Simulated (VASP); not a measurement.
Write the native input for VASP 6.6.1 that does the following.

```yaml
Task: single point
Functional: PBE
Potentials_or_basis: VASP PAW PBE potentials, release 64 (Zr_sv, Se, Te)
Cutoff: 520 eV
k_mesh: 6 × 6 × 1
Occupations: gaussian, width 0.01 eV
Spin: no spin polarisation
Dipole_correction: yes
Further_INCAR_settings: ALGO = Normal; EDIFF = 1e-06; NBANDS = 19
```

The structure of ZrTeSe lies in POSCAR:

```
ZrTeSe
1.0
    3.8274347994      0.0000000000      0.0000000000
   -1.9137173997      3.3146557676      0.0000000000
    0.0000000000      0.0000000000     31.6293141208
Zr Se Te
1 1 1
Direct
    0.3333333333      0.6666666667      0.2886784345
    0.6666666667      0.3333333333      0.3378524831
    0.6666666667      0.3333333333      0.2271075742
```

These files were run (other wordings do the same):

INCAR

```
ALGO = Normal
DIPOL = 0.5 0.5 0.285
EDIFF = 1E-6
ENCUT = 520
GGA = PE
IDIPOL = 3
ISIF = 2
ISMEAR = 0
LASPH = True
LCHARG = True
LDIPOL = True
LELF = True
LREAL = False
LVACPOTAV = True
LVHAR = True
LWAVE = False
NBANDS = 19
NELM = 60
PREC = Accurate
SIGMA = 0.01
```

KPOINTS

```
k-points
0
Gamma
  6 6 1
```

Potentials or basis: VASP PAW PBE potentials, release 64 (Zr_sv, Se, Te).

The run is started by

```sh
$ cat potpaw_PBE.64/Zr_sv/POTCAR potpaw_PBE.64/Se/POTCAR potpaw_PBE.64/Te/POTCAR > POTCAR
$ mpirun -np 1 vasp_std > vasp.out
```

Results of the run:

The largest force is 0.188 eV/Å. The band gap on the k mesh is 0.52 eV (least direct gap 0.82 eV).

Caveat: spin-orbit coupling is left out, which moves the levels of the heavy elements.

It took 3.5 min on 1 thread of Intel Xeon 8259CL (shared host), peak memory 0.48 GiB.
